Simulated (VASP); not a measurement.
Input of a VASP 6.6.1 run:

INCAR

```
  ALGO = Normal
  DIPOL = 0.5 0.5 0.390
  EDIFF = 1E-6
  ENCUT = 520
  GGA = PE
  IDIPOL = 3
  ISIF = 2
  ISMEAR = 0
  IVDW = 12
  LASPH = True
  LCHARG = False
  LDIPOL = True
  LREAL = False
  LWAVE = False
  NBANDS = 31
  NELM = 80
  PREC = Accurate
  SIGMA = 0.05
```

File KPOINTS:

```
k-points
0
Gamma
  9 9 1
```

File POSCAR:

```
PtS2
1.0
    3.5415278079      0.0000000000      0.0000000000
   -1.7707639039      3.0670530498      0.0000000000
    0.0000000000      0.0000000000     22.4670615492
S Pt
4 2
Direct
    0.6666666667      0.3333333333      0.2002932155
    0.3333333333      0.6666666667      0.3108341854
    0.5000000000      1.3333333333      0.4683981816
    0.8333333333      1.0000000000      0.5789391515
    0.0000000000      0.0000000000      0.2555637004
    1.1666666667      1.6666666667      0.5236686665
```

Potentials or basis: VASP PAW PBE potentials, release 64 (S, Pt).

The run is started by

```console
$ cat potpaw_PBE.64/S/POTCAR potpaw_PBE.64/Pt/POTCAR > POTCAR
$ mpirun -np 1 vasp_std > vasp.out
```

Task: Estimate the dispersion energy per atom.

Result: -0.313 eV.

Task: Predict the largest force.

Result: 0.071 eV/Å.

Task: What does it give for the band gap on the k mesh?

Result: 1.50 eV (least direct gap 1.60 eV).

Forces on the atoms (eV/Å):
```
S   -0.007  0.002  0.041
S   -0.017  0.008  0.016
S    0.011 -0.009 -0.020
S    0.002 -0.003 -0.043
Pt   0.011 -0.002  0.070
Pt   0.000  0.004 -0.064
```

Caveat: the cell differs from its parent crystal (layers slid over each other); spin-orbit coupling is left out, which moves the levels of the heavy elements.

Time and hardware: a run of the PBE+D3(BJ) single point behind this (6 atoms in its input) took 7.1 min on one MPI rank of Intel Xeon Platinum 8259CL (Skylake/Cascade Lake). The host was shared with other jobs.
